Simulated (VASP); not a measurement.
YN:

```
Y N
1.0
     0.00000    2.43850    2.43850
     2.43850    0.00000    2.43850
     2.43850    2.43850    0.00000
Y N
1 1
Cartesian
  0.0000 0.0000 0.0000
  2.4385 2.4385 2.4385
```

Base run:

```yaml
Program: VASP 6.6.1
Functional: PBEsol
Potentials_or_basis: VASP PAW PBE potentials, release 64 (Y_sv, N)
Cutoff: 600 eV
k_mesh: 6 × 6 × 6
Occupations: fermi-dirac, width 0.05 eV
Spin: no spin polarisation
```

Its results: band gap on the k mesh 0.09 eV, indirect (least direct gap 0.47 eV); pressure -2.2 GPa.

Q: After a change of settings the same cell gave: band gap on the k mesh 0.19 eV, indirect (least direct gap 0.61 eV); pressure -2.2 GPa. Which change was it?
A. functional from PBEsol to PBE; k mesh from 6 × 6 × 6 to 5 × 5 × 5
B. functional from PBEsol to BLYP; k mesh from 6 × 6 × 6 to 5 × 5 × 5
C. k mesh from 6 × 6 × 6 to 7 × 7 × 7

A: C.

Caveats: the PAW data sets were made with another functional, which shifts forces and pressure a little.

Wall times with 2 atoms in the input: PBEsol single point (2 runs), 15 to 37 s each; PBE single point, 27 s; BLYP single point, 43 s. They ran on one MPI rank of Intel Xeon 6975P-C or Intel Xeon 8259CL. The times give a sense of scale, and aren't a controlled comparison. The hosts were shared, so the times are rough.
